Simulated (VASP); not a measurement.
# HgTe (P3_121) in VASP: a series of runs

HgTe is run at these levels: PBE; tasks: relaxation of cell and atoms, single point.

Everything below comes from runs of VASP 6.6.1. Logs are shortened: lines on timing, memory, paths and dates and some standing lists are left out, and cuts for length are marked.

**1. The cell of the first run**

Symmetry: P3_121, No. 152, trigonal system. The conventional cell has a = 4.655 Å, b = 4.655 Å, c = 10.423 Å, α = 90.00°, β = 90.00°, γ = 120.00°. Within 3.6 Å of Hg (site symmetry 2) lie 4 Te at 2.72 to 3.33 Å. Te (site symmetry 2) has 4 Hg at 2.72 to 3.33 Å within 3.6 Å.

**2. Relaxation of cell and atoms, PBE**

INCAR

```
SYSTEM = HgTe
PREC = Accurate
ENCUT = 600
EDIFF = 1E-6
ISMEAR = 0
SIGMA = 0.02
LREAL = .FALSE.
LASPH = .TRUE.
NELM = 60
ALGO = Normal
ISIF = 3
LWAVE = .FALSE.
LCHARG = .FALSE.
GGA = PE
IBRION = 2
NSW = 80
EDIFFG = -0.01
```

KPOINTS

```
regular mesh
0
G
  3 3 1
  0 0 0
```

POSCAR

```
HgTe
1.0
    4.6554375016      0.0000000000      0.0000000000
   -2.3277187508      4.0317271421      0.0000000000
    0.0000000000      0.0000000000     10.4231886400
Hg Te
3 3
Direct
    0.3161415300      0.3161415300      0.0000000000
    0.0000000000      0.6838584700      0.6666666667
    0.6838584700      0.0000000000      0.3333333333
    0.4855709500      0.4855709500      0.5000000000
    0.0000000000      0.5144290500      0.1666666667
    0.5144290500      0.0000000000      0.8333333333
```

Potentials or basis: VASP PAW PBE potentials, release 64 (Hg, Te).

Command:

```bash
cat potpaw_PBE.64/Hg/POTCAR potpaw_PBE.64/Te/POTCAR > POTCAR
mpirun -np 1 vasp_std > vasp.out
```

OUTCAR:

```text
SYSTEM = HgTe
   PREC = Accurate
   ENCUT = 600
   EDIFF = 1E-6
   ISMEAR = 0
   LREAL = .FALSE.
   LASPH = .TRUE.
   NELM = 60
   ISIF = 3
   GGA = PE
   IBRION = 2
   NSW = 80
   EDIFFG = -0.01

 ion  position               nearest neighbor table
   1  0.316  0.316  0.000-   6 2.72   5 2.72   6 3.33   5 3.33   5 3.69   6 3.69
   2  0.000  0.684  0.667-   6 2.72   4 2.72   6 3.33   4 3.33   6 3.69   4 3.69
   3  0.684  0.000  0.333-   5 2.72   4 2.72   5 3.33   4 3.33   5 3.69   4 3.69
   4  0.486  0.486  0.500-   3 2.72   2 2.72   3 3.33   2 3.33   2 3.69   3 3.69
   5  0.000  0.514  0.167-   3 2.72   1 2.72   3 3.33   1 3.33   3 3.69   1 3.69
   6  0.514  0.000  0.833-   2 2.72   1 2.72   2 3.33   1 3.33   2 3.69   1 3.69

  LATTYP: Found a hexagonal cell.
 ALAT       =     4.6554375016
 C/A-ratio  =     2.2389278422

  Lattice vectors:

 A1 = (   4.6554375016,   0.0000000000,   0.0000000000)
 A2 = (  -2.3277187508,   4.0317271421,   0.0000000000)
 A3 = (   0.0000000000,   0.0000000000,  10.4231886400)

Analysis of symmetry for initial positions (statically):
=====================================================================
 Subroutine PRICEL returns:
 Original cell was already a primitive cell.

 Routine SETGRP: Setting up the symmetry group for a
 hexagonal supercell.

 Subroutine GETGRP returns: Found  6 space group operations
 (whereof  2 operations were pure point group operations)
 out of a pool of 24 trial point group operations.

The static configuration has the point symmetry C_2 .
 The point group associated with its full space group is D_3 .

Analysis of symmetry for dynamics (positions and initial velocities):
=====================================================================
 Subroutine PRICEL returns:
 Original cell was already a primitive cell.

 Routine SETGRP: Setting up the symmetry group for a
 hexagonal supercell.

 Subroutine GETGRP returns: Found  6 space group operations
 (whereof  2 operations were pure point group operations)
 out of a pool of 24 trial point group operations.

The dynamic configuration has the point symmetry C_2 .
 The point group associated with its full space group is D_3 .

 Subroutine INISYM returns: Found  6 space group operations
 (whereof  2 operations are pure point group operations),
 and found     1 'primitive' translations

----------------------------------------------------------------------------------------

                                     Primitive cell

  volume of cell :     195.6376

  direct lattice vectors                    reciprocal lattice vectors
     4.655437502  0.000000000  0.000000000     0.214802583  0.124016329  0.000000000
    -2.327718751  4.031727142  0.000000000     0.000000000  0.248032658  0.000000000
     0.000000000  0.000000000 10.423188640     0.000000000  0.000000000  0.095939931

  length of vectors
     4.655437502  4.655437502 10.423188640     0.248032658  0.248032658  0.095939931

  position of ions in fractional coordinates (direct lattice)
     0.316141530  0.316141530  0.000000000
     0.000000000  0.683858470  0.666666667
     0.683858470  0.000000000  0.333333333
     0.485570950  0.485570950  0.500000000
     0.000000000  0.514429050  0.166666667
     0.514429050  0.000000000  0.833333333

  ion indices of the primitive-cell ions
   primitive index   ion index
                 1           1
                 2           2
                 3           3
                 4           4
                 5           5
                 6           6

----------------------------------------------------------------------------------------

 KPOINTS: regular mesh

Automatic generation of k-mesh.
 Grid dimensions read from file:
 generate k-points for:    3    3    1

 Generating k-lattice:

  Cartesian coordinates                     Fractional coordinates (reciprocal lattice)
     0.071600861  0.041338776  0.000000000     0.333333333 -0.000000000  0.000000000
     0.000000000  0.082677553  0.000000000     0.000000000  0.333333333  0.000000000
     0.000000000  0.000000000  0.095939931     0.000000000  0.000000000  1.000000000

  Length of vectors
     0.082677553  0.082677553  0.095939931

  Shift w.r.t. Gamma in fractional coordinates (k-lattice)
     0.000000000  0.000000000  0.000000000

 Subroutine IBZKPT returns following result:
 ===========================================

 Found      3 irreducible k-points:

 Following reciprocal coordinates:
            Coordinates               Weight
  0.000000  0.000000  0.000000      1.000000
  0.333333 -0.000000  0.000000      6.000000
  0.333333  0.333333  0.000000      2.000000
   k-points           NKPTS =      3   k-points in BZ     NKDIM =      3   number of bands    NBANDS=     32
   number of dos      NEDOS =    301   number of ions     NIONS =      6
   total plane-waves  NPLWV = 134400
   dimension x,y,z NGX =    40 NGY =   40 NGZ =   84
   dimension x,y,z NGXF=    80 NGYF=   80 NGZF=  168
   ions per type =               3   3
   NGX,Y,Z   is equivalent  to a cutoff of  14.28, 14.28, 13.40 a.u.
   NGXF,Y,Z  is equivalent  to a cutoff of  28.57, 28.57, 26.80 a.u.
 SYSTEM =  HgTe
   PREC   = accura    normal or accurate (medium, high low for compatibility)
   ISTART =      0    job   : 0-new  1-cont  2-samecut
   ICHARG =      2    charge: 1-file 2-atom 10-const
   ISPIN  =      1    spin polarized calculation?
   LNONCOLLINEAR =      F non collinear calculations
   LSORBIT =      F    spin-orbit coupling
   LASPH  =      T    aspherical Exc in radial PAW
   ENCUT  =  600.0 eV  44.10 Ry    6.64 a.u.   9.30  9.30 20.82*2*pi/ulx,y,z
   NELM   =     60;   NELMIN=  2; NELMDL= -5     # of ELM steps
   EDIFF  = 0.1E-05   stopping-criterion for ELM
   LREAL  =      F    real-space projection
   EDIFFG = -.1E-01   stopping-criterion for IOM
   NSW    =     80    number of steps for IOM
   IBRION =      2    ionic relax: 0-MD 1-quasi-New 2-CG
   NFREE  =      1    steps in history (QN), initial steepest desc. (CG)
   ISIF   =      3    stress and relaxation
   ISYM   =      2    0-nonsym 1-usesym 2-fastsym
   POTIM  = 0.5000    time-step for ionic-motion
   TEBEG  =    0.0;   TEEND  =   0.0 temperature during run
   PSTRESS=    0.0 pullay stress
   NELECT =      54.0000    total number of electrons
   NUPDOWN=      -1.0000    fix difference up-down
   EMIN   =  10.00;   EMAX   =-10.00  energy-range for DOS
   EFERMI =   0.00;   METHOD = LEGACY
   ISMEAR =     0;   SIGMA  =   0.02  broadening in eV -4-tet -1-fermi 0-gaus
   EFERMI_NEDOS =   21; number of points for ismear=-14 and -15
   IALGO  =     38    algorithm
   IMIX   =      4    mixing-type and parameters
     AMIX     =   0.40;   BMIX     =  1.00
     AMIX_MAG =   1.60;   BMIX_MAG =  1.00
  volume/ion in A,a.u.               =      32.61       220.04
  Fermi-wavevector in a.u.,A,eV,Ry     =   1.065914  2.014285 15.458556  1.136172
  Thomas-Fermi vector in A             =   2.201481
   LORBIT       =      0    0 simple, 1 ext, 2 COOP (PROOUT), +10 PAW based schemes
   GGA     = PE    functional components
   LHFCALC =     F    Hartree Fock is set to
   AEXX    =    0.0000 exact exchange contribution
   IVDW    =     0    specifies the selected vdW correction
   LEPSILON=     F    determine dielectric tensor
   LRPA    =     F    only Hartree local field effects (RPA)
 conjugate gradient relaxation of ions
 non-spin polarized calculation
 Gauss-broadening in eV      SIGMA  =   0.02
  energy-cutoff  :      600.00
  volume of cell :      195.64
 maximum number of plane-waves:      6605
 NGX is ok and might be reduce to    40
   NGX = 19   NGY = 19   NGZ = 41

--------------------------------------- Ionic step        1  -------------------------------------------

 number of electron      53.9999998 magnetization

 Free energy of the ion-electron system (eV)
  ---------------------------------------------------
  ext. energy  EPLUGINS =         0.00000000
  ---------------------------------------------------
  free energy    TOTEN  =       -10.32256689 eV

  energy without entropy =      -10.32256689  energy(sigma->0) =      -10.32256689

------------------------ aborting loop because EDIFF is reached ----------------------------------------

  FORCE on cell =-STRESS in cart. coord.  units (eV):
  Direction    XX          YY          ZZ          XY          YZ          ZX
  --------------------------------------------------------------------------------------
  -------------------------------------------------------------------------------------
  Total        2.4584587      2.4584587      1.5080005      0.0000000      0.0000000      0.0000000
  in kB       20.1335926     20.1335926     12.3497975      0.0000000      0.0000000      0.0000000
  external PRESSURE =      17.5389943 kB  Pullay stress =       0.0000000 kB
[... 101 lines left out ...]
  FREE ENERGIE OF THE ION-ELECTRON SYSTEM (eV)
  ---------------------------------------------------
  free  energy   TOTEN  =       -10.3697486492 eV

  energy  without entropy=      -10.3697486492  energy(sigma->0) =      -10.36974865

[... ionic steps 4 to 27 ...]

--------------------------------------- Ionic step       28  -------------------------------------------

 number of electron      53.9999995 magnetization

------------------------ aborting loop because EDIFF is reached ----------------------------------------

  FORCE on cell =-STRESS in cart. coord.  units (eV):
  Direction    XX          YY          ZZ          XY          YZ          ZX
  --------------------------------------------------------------------------------------
  -------------------------------------------------------------------------------------
  Total        0.0096902      0.0096902     -0.0786238      0.0000000      0.0000000      0.0000000
  in kB        0.0708920      0.0708920     -0.5752029      0.0000000      0.0000000      0.0000000
  external PRESSURE =      -0.1444729 kB  Pullay stress =       0.0000000 kB
[... 65 lines left out ...]
  energy  without entropy=      -10.4198008109  energy(sigma->0) =      -10.41980081

--------------------------------------- Ionic step       30  -------------------------------------------

 number of electron      53.9999996 magnetization

 Free energy of the ion-electron system (eV)
  ---------------------------------------------------
  ext. energy  EPLUGINS =         0.00000000
  ---------------------------------------------------
  free energy    TOTEN  =       -10.41984251 eV

  energy without entropy =      -10.41984251  energy(sigma->0) =      -10.41984251

 E-fermi :   2.2851     XC(G=0):  -8.5371

 val. band max:        2.1591923870   @ k =   0.0000   0.0000   0.0000
 cond. band min:       3.1056228152   @ k =   0.0000   0.0000   0.0000
 fundamental gap:      0.9464304282
 Fermi energy:         2.2850836498

 k-point     1 :       0.0000    0.0000    0.0000
  band No.  band energies     occupation
      1      -9.2073      2.00000
      2      -8.4012      2.00000
      3      -8.4012      2.00000
      4      -4.8041      2.00000
      5      -4.8041      2.00000
      6      -4.5216      2.00000
[... 24 lines left out ...]
     31       5.1427      0.00000
     32       5.1427      0.00000

 k-point     2 :       0.3333   -0.0000    0.0000
  band No.  band energies     occupation
      1      -8.9016      2.00000
      2      -8.4334      2.00000
      3      -8.3176      2.00000
      4      -4.8285      2.00000
      5      -4.7986      2.00000
      6      -4.5212      2.00000
[... 24 lines left out ...]
     31       4.8848      0.00000
     32       6.4465      0.00000

 k-point     3 :       0.3333    0.3333    0.0000
  band No.  band energies     occupation
      1      -8.6865      2.00000
      2      -8.3905      2.00000
      3      -8.3905      2.00000
      4      -4.8108      2.00000
      5      -4.8108      2.00000
      6      -4.4483      2.00000
[... 57 lines left out ...]
  FREE ENERGIE OF THE ION-ELECTRON SYSTEM (eV)
  ---------------------------------------------------
  free  energy   TOTEN  =       -10.4198425118 eV

  energy  without entropy=      -10.4198425118  energy(sigma->0) =      -10.41984251

 reached required accuracy - stopping structural energy minimisation
```

Run time: 12 min. Hardware: 1 thread of Intel Xeon Platinum 8488C (Sapphire Rapids), shared host; peak memory 0.37 GiB.

Results:

| Property | Result |
| --- | --- |
| Free energy | -10.4198 eV |
| Relaxed volume | 36.46 Å³/atom |
| Relaxed cell | a = 4.951 Å, b = 4.951 Å, c = 10.306 Å, α = 90.00°, β = 90.00°, γ = 120.00° |
| Space group after relaxing (to 0.05 Å) | P3_121 (No. 152) |
| Energy gained by relaxing | 16.2 meV/atom |
| Ionic steps | 30 |
| Pressure after relaxing | 0.0 GPa |
| Largest force after relaxing | 0.007 eV/Å |
| Band gap on the k mesh | 0.95 eV, direct |

Forces on the atoms (eV/Å):
```
Hg  -0.003 -0.006  0.000
Hg  -0.003  0.006  0.000
Hg   0.007  0.000  0.000
Te  -0.003 -0.005  0.000
Te  -0.003  0.005  0.000
Te   0.006  0.000  0.000
```

The path:
```tsv
step	energy change (eV)	largest force (eV/Å)	pressure (GPa)	volume (Å³)
1	0.0000	0.1549	1.75	195.64
2	-0.0450	0.1954	-0.39	205.92
3	-0.0472	0.1350	-0.03	203.98
4	-0.0555	0.1232	-0.01	204.54
5	-0.0712	0.0860	0.05	206.14
6	-0.0677	0.0657	0.28	209.06
7	-0.0750	0.0498	0.15	207.53
8	-0.0775	0.0769	-0.13	209.96
9	-0.0776	0.0843	-0.16	210.56
10	-0.0799	0.0645	-0.12	210.87
11	-0.0837	0.0689	0.07	211.78
12	-0.0840	0.0705	0.15	212.09
13	-0.0856	0.0720	0.04	213.40
14	-0.0869	0.0748	-0.12	215.60
15	-0.0891	0.0668	-0.05	215.78
16	-0.0935	0.0724	0.12	216.32
17	-0.0916	0.1218	0.50	217.40
18	-0.0945	0.0905	0.26	216.72
19	-0.0957	0.0676	0.21	217.44
20	-0.0968	0.0059	-0.03	219.62
21	-0.0969	0.0084	0.01	219.22
22	-0.0969	0.0106	0.01	219.15
23	-0.0966	0.0386	0.09	218.30
24	-0.0969	0.0129	0.05	219.10
25	-0.0970	0.0100	0.01	219.13
26	-0.0971	0.0044	-0.03	219.21
27	-0.0971	0.0061	-0.04	219.24
28	-0.0972	0.0063	-0.01	219.00
29	-0.0972	0.0131	0.02	218.71
30	-0.0973	0.0066	0.00	218.75
```

Final structure:
```
Hg Te
1.0
     4.95067    0.00000    0.00000
    -2.47533    4.28741    0.00000
     0.00000    0.00000   10.30587
Hg Te
3 3
Direct
  0.28297 0.28297 0.00000
  0.00000 0.71703 0.66667
  0.71703 0.00000 0.33333
  0.51054 0.51054 0.50000
  0.00000 0.48946 0.16667
  0.48946 0.00000 0.83333
```

Caveat: the k points lie up to 0.61 Å⁻¹ apart in the final cell; spin-orbit coupling is left out, which moves the levels of the heavy elements. Expect the measured gap to be larger: semilocal functionals such as PBE lack the derivative discontinuity.

**3. Single point, PBE**

This run uses another cell than the first one, of 34.13 Å³/atom, 1.047 times its volume.

INCAR

```
SYSTEM = HgTe
PREC = Accurate
ENCUT = 520
EDIFF = 1E-7
ISMEAR = 0
SIGMA = 0.02
LREAL = .False.
LASPH = .True.
NELM = 100
ALGO = Normal
ISIF = 2
LWAVE = .False.
LCHARG = .False.
GGA = PE
NBANDS = 36
```

KPOINTS

```
regular mesh
0
Gamma
  6 6 2
  0 0 0
```

POSCAR

```
HgTe
1.0
    4.7613194535      0.0000000000      0.0000000000
   -2.3806597268      4.1234236023      0.0000000000
    0.0000000000      0.0000000000     10.4314829743
Hg Te
3 3
Direct
    0.3054592457      0.3054592457      0.0000000000
    0.0000000000      0.6945407543      0.6666666667
    0.6945407543      0.0000000000      0.3333333333
    0.4928740408      0.4928740408      0.5000000000
    0.0000000000      0.5071259592      0.1666666667
    0.5071259592      0.0000000000      0.8333333333
```

Potentials or basis: VASP PAW PBE potentials, release 64 (Hg, Te).

Command:

```bash
cat potpaw_PBE.64/Hg/POTCAR potpaw_PBE.64/Te/POTCAR > POTCAR
mpirun -np 1 vasp_std > vasp.out
```

It took 2.3 min on 1 thread of Intel Xeon Platinum 8488C (Sapphire Rapids), shared host; peak memory 0.34 GiB.

It converged, with:

| Property | Result |
| --- | --- |
| Free energy | -10.5854 eV |
| Pressure | 0.1 GPa |
| Largest force | 0.035 eV/Å |
| Band gap on the k mesh | 0.70 eV, indirect (least direct gap 0.82 eV) |

Forces on the atoms (eV/Å):
```
Hg   0.002  0.004  0.000
Hg   0.002 -0.004  0.000
Hg  -0.005  0.000  0.000
Te  -0.017 -0.030  0.000
Te  -0.017  0.030  0.000
Te   0.035  0.000  0.000
```

Levels at points of the mesh, in eV from the valence-band top:
| k point | band 23 | band 24 | band 25 | band 26 | band 27 | band 28 | band 29 | band 30 | band 31 | band 32 |
| --- | --- | --- | --- | --- | --- | --- | --- | --- | --- | --- |
| (0.00, 0.00, 0.00) | -1.21 | -1.21 | -0.17 | -0.17 | -0.12 | 0.70 | 2.16 | 2.16 | 3.06 | 3.06 |
| (0.50, 0.00, 0.00) | -2.16 | -1.87 | -1.18 | -0.97 | -0.78 | 0.92 | 1.69 | 1.85 | 2.62 | 4.34 |
| (0.00, 0.00, 0.50) | -1.23 | -1.23 | -0.26 | -0.26 | 0.00 | 1.49 | 1.49 | 2.19 | 2.55 | 4.05 |
| (0.50, 0.00, 0.50) | -2.11 | -1.92 | -1.82 | -0.94 | -0.65 | 1.11 | 1.70 | 2.45 | 2.62 | 3.74 |

Caveat: spin-orbit coupling is left out, which moves the levels of the heavy elements. PBE gaps usually lie below the measured ones, often by a third to a half.

(Part 1 of 2 ends here.)
